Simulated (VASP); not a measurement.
# ZrC (P6_3/mmc) in VASP: a series of runs

The runs below take ZrC through single point, relaxation of cell and atoms, with PBEsol.

Everything below comes from runs of VASP 6.6.1. Logs are shortened: lines on timing, memory, paths and dates and some standing lists are left out, and cuts for length are marked.

## 1. The cell of the first run

Symmetry: P6_3/mmc, No. 194, hexagonal system. The conventional cell has a = 3.353 Å, b = 3.353 Å, c = 5.219 Å, α = 90.00°, β = 90.00°, γ = 120.00°. Within 3.1 Å of Zr (site symmetry -6m2) lie 6 C at 2.33 Å. C (site symmetry -3m) has 6 Zr at 2.33 Å and 2 C at 2.61 Å within 3.1 Å.

## 2. Single point, PBEsol

INCAR reads:

```
PREC = Accurate
ENCUT = 520
EDIFF = 1E-7
ISMEAR = -1
SIGMA = 0.05
LREAL = F
LASPH = T
NELM = 60
ALGO = Normal
ISIF = 2
LWAVE = F
LCHARG = T
GGA = PS
LELF = T
LVHAR = T
NBANDS = 24
```

KPOINTS reads:

```
regular mesh
0
Gamma
  14 14 8
```

POSCAR reads:

```
ZrC
1.0
    3.3528235886      0.0000000029      0.0000000000
   -1.6764117967      2.9036304007      0.0000000000
    0.0000000000      0.0000000000      5.2190609567
Zr C
2 2
Direct
    0.3333333333      0.6666666667      0.2500000000
    0.6666666667      0.3333333333      0.7500000000
    0.0000000000      0.0000000000      0.0000000000
    0.0000000000      0.0000000000      0.5000000000
```

Potentials or basis: VASP PAW PBE potentials, release 64 (Zr_sv, C).

On the command line:

```
> cat potpaw_PBE.64/Zr_sv/POTCAR potpaw_PBE.64/C/POTCAR > POTCAR
> mpirun -np 1 vasp_std > vasp.out
```

OUTCAR:

```text
PREC = Accurate
   ENCUT = 520
   EDIFF = 1E-7
   ISMEAR = -1
   LREAL = F
   LASPH = T
   NELM = 60
   ISIF = 2
   GGA = PS

 ion  position               nearest neighbor table
   1  0.333  0.667  0.250-   3 2.33   4 2.33   3 2.33   4 2.33   3 2.33   4 2.33   2 3.25   2 3.25
                             2 3.25   2 3.25   2 3.25   2 3.25
   2  0.667  0.333  0.750-   3 2.33   4 2.33   3 2.33   4 2.33   3 2.33   4 2.33   1 3.25   1 3.25
                             1 3.25   1 3.25   1 3.25   1 3.25
   3  0.000  0.000  0.000-   1 2.33   2 2.33   1 2.33   2 2.33   2 2.33   1 2.33
   4  0.000  0.000  0.500-   1 2.33   2 2.33   1 2.33   2 2.33   2 2.33   1 2.33

  LATTYP: Found a hexagonal cell.
 ALAT       =     3.3528235886
 C/A-ratio  =     1.5566166304

  Lattice vectors:

 A1 = (   3.3528235886,   0.0000000029,   0.0000000000)
 A2 = (  -1.6764117967,   2.9036304007,   0.0000000000)
 A3 = (   0.0000000000,   0.0000000000,   5.2190609567)

Analysis of symmetry for initial positions (statically):
=====================================================================
 Subroutine PRICEL returns:
 Original cell was already a primitive cell.

 Routine SETGRP: Setting up the symmetry group for a
 hexagonal supercell.

 Subroutine GETGRP returns: Found 24 space group operations
 (whereof 12 operations were pure point group operations)
 out of a pool of 24 trial point group operations.

The static configuration has the point symmetry D_3d.
 The point group associated with its full space group is D_6h.

Analysis of symmetry for dynamics (positions and initial velocities):
=====================================================================
 Subroutine PRICEL returns:
 Original cell was already a primitive cell.

 Routine SETGRP: Setting up the symmetry group for a
 hexagonal supercell.

 Subroutine GETGRP returns: Found 24 space group operations
 (whereof 12 operations were pure point group operations)
 out of a pool of 24 trial point group operations.

The dynamic configuration has the point symmetry D_3d.
 The point group associated with its full space group is D_6h.

 Subroutine INISYM returns: Found 24 space group operations
 (whereof 12 operations are pure point group operations),
 and found     1 'primitive' translations

----------------------------------------------------------------------------------------

                                     Primitive cell

  volume of cell :      50.8094

  direct lattice vectors                    reciprocal lattice vectors
     3.352823589  0.000000003  0.000000000     0.298256074  0.172198225  0.000000000
    -1.676411797  2.903630401  0.000000000    -0.000000000  0.344396449  0.000000000
     0.000000000  0.000000000  5.219060957     0.000000000  0.000000000  0.191605350

  length of vectors
     3.352823589  3.352823589  5.219060957     0.344396449  0.344396449  0.191605350

  position of ions in fractional coordinates (direct lattice)
     0.333333333  0.666666667  0.250000000
     0.666666667  0.333333333  0.750000000
     0.000000000  0.000000000  0.000000000
     0.000000000  0.000000000  0.500000000

  ion indices of the primitive-cell ions
   primitive index   ion index
                 1           1
                 2           2
                 3           3
                 4           4

----------------------------------------------------------------------------------------

 KPOINTS: regular mesh

Automatic generation of k-mesh.
 Grid dimensions read from file:
 generate k-points for:   14   14    8

 Generating k-lattice:

  Cartesian coordinates                     Fractional coordinates (reciprocal lattice)
     0.021304005  0.012299873  0.000000000     0.071428571  0.000000000  0.000000000
    -0.000000000  0.024599746  0.000000000     0.000000000  0.071428571  0.000000000
     0.000000000  0.000000000  0.023950669     0.000000000  0.000000000  0.125000000

  Length of vectors
     0.024599746  0.024599746  0.023950669

  Shift w.r.t. Gamma in fractional coordinates (k-lattice)
     0.000000000  0.000000000  0.000000000

 Subroutine IBZKPT returns following result:
 ===========================================

 Found    120 irreducible k-points:

 Following reciprocal coordinates:
            Coordinates               Weight
  0.000000  0.000000  0.000000      1.000000
  0.071429  0.000000  0.000000      6.000000
  0.142857  0.000000  0.000000      6.000000
  0.214286  0.000000  0.000000      6.000000
  0.285714  0.000000  0.000000      6.000000
  0.357143 -0.000000  0.000000      6.000000
[... 16 lines left out ...]
  0.285714  0.285714  0.000000      6.000000
  0.357143  0.285714  0.000000      6.000000
 [... further k-points ...]
   k-points           NKPTS =    120   k-points in BZ     NKDIM =    120   number of bands    NBANDS=     24
   number of dos      NEDOS =    301   number of ions     NIONS =      4
   total plane-waves  NPLWV =  31360
   dimension x,y,z NGX =    28 NGY =   28 NGZ =   40
   dimension x,y,z NGXF=    56 NGYF=   56 NGZF=   80
   ions per type =               2   2
   NGX,Y,Z   is equivalent  to a cutoff of  13.88, 13.88, 12.74 a.u.
   NGXF,Y,Z  is equivalent  to a cutoff of  27.77, 27.77, 25.48 a.u.
 SYSTEM =  unknown system
   PREC   = accura    normal or accurate (medium, high low for compatibility)
   ISTART =      0    job   : 0-new  1-cont  2-samecut
   ICHARG =      2    charge: 1-file 2-atom 10-const
   ISPIN  =      1    spin polarized calculation?
   LNONCOLLINEAR =      F non collinear calculations
   LSORBIT =      F    spin-orbit coupling
   LASPH  =      T    aspherical Exc in radial PAW
   ENCUT  =  520.0 eV  38.22 Ry    6.18 a.u.   6.23  6.23  9.70*2*pi/ulx,y,z
   NELM   =     60;   NELMIN=  2; NELMDL= -5     # of ELM steps
   EDIFF  = 0.1E-06   stopping-criterion for ELM
   LREAL  =      F    real-space projection
   EDIFFG = 0.1E-05   stopping-criterion for IOM
   NSW    =      0    number of steps for IOM
   IBRION =     -1    ionic relax: 0-MD 1-quasi-New 2-CG
   NFREE  =      0    steps in history (QN), initial steepest desc. (CG)
   ISIF   =      2    stress and relaxation
   ISYM   =      2    0-nonsym 1-usesym 2-fastsym
   POTIM  = 0.5000    time-step for ionic-motion
   TEBEG  =    0.0;   TEEND  =   0.0 temperature during run
   PSTRESS=    0.0 pullay stress
   NELECT =      32.0000    total number of electrons
   NUPDOWN=      -1.0000    fix difference up-down
   EMIN   =  10.00;   EMAX   =-10.00  energy-range for DOS
   EFERMI =   0.00;   METHOD = LEGACY
   ISMEAR =    -1;   SIGMA  =   0.05  broadening in eV -4-tet -1-fermi 0-gaus
   EFERMI_NEDOS =   21; number of points for ismear=-14 and -15
   IALGO  =     38    algorithm
   IMIX   =      4    mixing-type and parameters
     AMIX     =   0.40;   BMIX     =  1.00
     AMIX_MAG =   1.60;   BMIX_MAG =  1.00
  volume/ion in A,a.u.               =      12.70        85.72
  Fermi-wavevector in a.u.,A,eV,Ry     =   1.403277  2.651809 26.792400  1.969186
  Thomas-Fermi vector in A             =   2.525955
   LORBIT       =      0    0 simple, 1 ext, 2 COOP (PROOUT), +10 PAW based schemes
   GGA     = PS    functional components
   LHFCALC =     F    Hartree Fock is set to
   AEXX    =    0.0000 exact exchange contribution
   IVDW    =     0    specifies the selected vdW correction
   LEPSILON=     F    determine dielectric tensor
   LRPA    =     F    only Hartree local field effects (RPA)
 non-spin polarized calculation
  energy-cutoff  :      520.00
  volume of cell :       50.81
 maximum number of plane-waves:      1387
 NGX is ok and might be reduce to    28

 number of electron      32.0000000 magnetization

 Free energy of the ion-electron system (eV)
  ---------------------------------------------------
  ext. energy  EPLUGINS =         0.00000000
  ---------------------------------------------------
  free energy    TOTEN  =       -40.51402748 eV

  energy without entropy =      -40.50968015  energy(sigma->0) =      -40.51185382

 E-fermi :  10.2116     XC(G=0): -12.3856

 val. band max:       10.1716841972   @ k =   0.2857   0.2857   0.0000
 cond. band min:      10.2279471886   @ k =   0.2857   0.2143   0.2500
 fundamental gap:      0.0562629915
 Fermi energy:        10.2115929441

 k-point     1 :       0.0000    0.0000    0.0000
  band No.  band energies     occupation
      1     -38.0579      2.00000
      2     -37.9218      2.00000
      3     -16.7407      2.00000
      4     -15.9313      2.00000
      5     -15.9313      2.00000
      6     -15.8199      2.00000
[... 16 lines left out ...]
     23      14.6176      0.00000
     24      17.7858      0.00000

 k-point     2 :       0.0714    0.0000    0.0000
  band No.  band energies     occupation
      1     -38.0532      2.00000
      2     -37.9202      2.00000
      3     -16.7239      2.00000
      4     -15.9661      2.00000
      5     -15.9451      2.00000
      6     -15.8521      2.00000
[... 16 lines left out ...]
     23      14.8730      0.00000
     24      17.5711      0.00000

 k-point     3 :       0.1429    0.0000    0.0000
  band No.  band energies     occupation
      1     -38.0400      2.00000
      2     -37.9158      2.00000
      3     -16.6753      2.00000
      4     -16.0646      2.00000
      5     -15.9803      2.00000
      6     -15.9386      2.00000
[... 16 lines left out ...]
     23      15.5289      0.00000
     24      16.8812      0.00000

 k-point     4 :       0.2143    0.0000    0.0000
  band No.  band energies     occupation
      1     -38.0202      2.00000
      2     -37.9100      2.00000
      3     -16.5999      2.00000
      4     -16.2078      2.00000
      5     -16.0569      2.00000
      6     -16.0266      2.00000
[... 16 lines left out ...]
     23      16.0533      0.00000
     24      16.1801      0.00000

 k-point     5 :       0.2857    0.0000    0.0000
  band No.  band energies     occupation
      1     -37.9969      2.00000
      2     -37.9049      2.00000
      3     -16.5060      2.00000
      4     -16.3652      2.00000
      5     -16.1819      2.00000
      6     -16.0741      2.00000
[... 16 lines left out ...]
     23      16.1938      0.00000
     24      16.4439      0.00000

 k-point     6 :       0.3571   -0.0000    0.0000
  band No.  band energies     occupation
      1     -37.9739      2.00000
      2     -37.9022      2.00000
      3     -16.5044      2.00000
      4     -16.4057      2.00000
      5     -16.2906      2.00000
      6     -16.1147      2.00000
[... 16 lines left out ...]
     23      15.6979      0.00000
     24      16.3965      0.00000
[... 379 lines left out ...]
 k-point    21 :       0.2857    0.2143    0.0000
  band No.  band energies     occupation
      1     -37.9486      2.00000
      2     -37.9033      2.00000
      3     -16.5336      2.00000
      4     -16.3466      2.00000
      5     -16.2861      2.00000
      6     -16.1639      2.00000
[... 16 lines left out ...]
     23      16.5619      0.00000
     24      16.6601      0.00000

 k-point    22 :       0.3571    0.2143    0.0000
  band No.  band energies     occupation
      1     -37.9353      2.00000
      2     -37.9069      2.00000
      3     -16.5773      2.00000
      4     -16.3248      2.00000
      5     -16.2351      2.00000
      6     -16.2133      2.00000
[... 16 lines left out ...]
     23      16.8300      0.00000
     24      16.9766      0.00000

 k-point    23 :       0.2857    0.2857    0.0000
  band No.  band energies     occupation
      1     -37.9330      2.00000
      2     -37.9079      2.00000
      3     -16.5593      2.00000
      4     -16.3273      2.00000
      5     -16.2140      2.00000
      6     -16.2012      2.00000
[... 16 lines left out ...]
     23      17.2649      0.00000
     24      17.3438      0.00000

 k-point    24 :       0.3571    0.2857    0.0000
  band No.  band energies     occupation
      1     -37.9240      2.00000
      2     -37.9129      2.00000
      3     -16.5681      2.00000
      4     -16.2746      2.00000
      5     -16.2743      2.00000
      6     -16.1457      2.00000
[... 16 lines left out ...]
     23      17.5914      0.00000
     24      17.6273      0.00000

 [... further k-points ...]

------------------------ aborting loop because EDIFF is reached ----------------------------------------

  FORCE on cell =-STRESS in cart. coord.  units (eV):
  Direction    XX          YY          ZZ          XY          YZ          ZX
  --------------------------------------------------------------------------------------
  -------------------------------------------------------------------------------------
  Total        0.1221590      0.1221590      0.1137640      0.0000000     -0.0000000      0.0000000
  in kB        3.8520486      3.8520486      3.5873285      0.0000000     -0.0000000      0.0000000
  external PRESSURE =       3.7638085 kB  Pullay stress =       0.0000000 kB

 VOLUME and BASIS-vectors are now :
 -----------------------------------------------------------------------------
  energy-cutoff  :      520.00
  volume of cell :       50.81
      direct lattice vectors                 reciprocal lattice vectors
     3.352823589  0.000000003  0.000000000     0.298256074  0.172198225  0.000000000
    -1.676411797  2.903630401  0.000000000    -0.000000000  0.344396449  0.000000000
     0.000000000  0.000000000  5.219060957     0.000000000  0.000000000  0.191605350

 POSITION                                       TOTAL-FORCE (eV/Angst)
 -----------------------------------------------------------------------------------
     -0.00000      1.93575      1.30477        -0.000000      0.000000      0.000000
      1.67641      0.96788      3.91430         0.000000     -0.000000      0.000000
      0.00000      0.00000      0.00000        -0.000000     -0.000000      0.000000
      0.00000      0.00000      2.60953        -0.000000     -0.000000      0.000000
 -----------------------------------------------------------------------------------
    total drift:                               -0.000000      0.000000     -0.000000

  FREE ENERGIE OF THE ION-ELECTRON SYSTEM (eV)
  ---------------------------------------------------
  free  energy   TOTEN  =       -40.5140274788 eV

  energy  without entropy=      -40.5096801548  energy(sigma->0) =      -40.51185382
```

It took 2.2 min on 1 thread of Oxide Virtual Turin-like, shared host; peak memory 0.23 GiB.

Results:

- Free energy: -40.5140 eV
- Pressure: 0.4 GPa
- Band gap on the k mesh: zero (bands 16 and 17 overlap by 1.26 eV)

Caveat: the PAW data sets were made with another functional, which shifts forces and pressure a little.

## 3. Relaxation of cell and atoms, PBEsol

This run uses another cell than the first one, of 13.17 Å³/atom.

INCAR reads:

```
ALGO = Normal
EDIFF = 1E-7
EDIFFG = -0.01
ENCUT = 600
GGA = PS
IBRION = 2
ISIF = 3
ISMEAR = -1
LASPH = True
LCHARG = False
LREAL = False
LWAVE = False
NELM = 80
NSW = 80
PREC = Accurate
SIGMA = 0.05
```

KPOINTS reads:

```
k-points
0
Gamma
  14 14 8
```

POSCAR reads:

```
ZrC
1.0
    3.3914762700      0.0000000000      0.0000000000
   -1.6957381400      2.9371046100      0.0000000000
    0.0000000000      0.0000000000      5.2900530000
Zr C
2 2
Direct
    0.3333333333      0.6666666667      0.2500000000
    0.6666666667      0.3333333333      0.7500000000
    0.0000000000      0.0000000000      0.0000000000
    0.0000000000      0.0000000000      0.5000000000
```

Potentials or basis: VASP PAW PBE potentials, release 64 (Zr_sv, C).

On the command line:

```
> cat potpaw_PBE.64/Zr_sv/POTCAR potpaw_PBE.64/C/POTCAR > POTCAR
> mpirun -np 1 vasp_std > vasp.out
```

Wall time 7.8 min (1 thread of Oxide Virtual Turin-like, shared host); peak memory 0.25 GiB.

Results (log left out):

```
Free energy                           : -40.5175 eV
Relaxed volume                        : 12.72 Å³/atom
Relaxed cell                          : a = 3.353 Å, b = 3.353 Å, c = 5.224 Å, α = 90.00°, β = 90.00°, γ = 120.00°
Space group after relaxing (to 0.1 Å) : P6_3/mmc (No. 194)
Energy gained by relaxing             : 11.2 meV/atom
Ionic steps                           : 5
Pressure after relaxing               : 0.0 GPa
Band gap on the k mesh                : zero (bands 16 and 17 overlap by 1.25 eV)
```

Stress tensor (GPa, compression positive):
```
 0.08  0.00  0.00
 0.00  0.08  0.00
 0.00  0.00 -0.07
```

The path:
```csv
step,energy change (eV),largest force (eV/Å),pressure (GPa),volume (Å³)
1,0.0000,0.0000,-7.63,52.69
2,0.0812,0.0000,14.99,48.05
3,-0.0446,0.0000,-0.13,50.91
4,-0.0446,0.0000,0.03,50.87
5,-0.0447,0.0000,0.03,50.87
```

Final structure:
```xyz
4
Lattice="3.3533 0.0000 0.0000 -1.6767 2.9041 0.0000 0.0000 0.0000 5.2236" Properties=species:S:1:pos:R:3 pbc="T T T"
Zr    0.0000    1.9360    1.3059
Zr    1.6767    0.9680    3.9177
C    -1.6767    2.9041    0.0000
C     1.6767    2.9041    2.6118
```

Levels at points of the mesh, in eV from the Fermi level:
```tsv
k point	band 12	band 13	band 14	band 15	band 16	band 17	band 18	band 19	band 20
(0.00, 0.00, 0.00)	-3.08	-3.08	-1.31	-1.31	0.77	1.09	1.09	1.51	1.51
(0.50, 0.00, 0.00)	-3.65	-3.49	-3.04	-1.73	-0.93	1.43	4.07	4.25	4.27
(0.00, 0.00, 0.50)	-2.92	-2.69	-2.69	-2.69	-2.69	3.36	3.36	3.36	3.36
(0.50, 0.00, 0.50)	-3.74	-2.99	-2.99	-2.33	-2.33	1.33	1.33	4.02	4.02
```

Caveat: the PAW data sets were made with another functional, which shifts forces and pressure a little.

The gap in the log of VASP goes by the Fermi energy; the results here count the filled bands.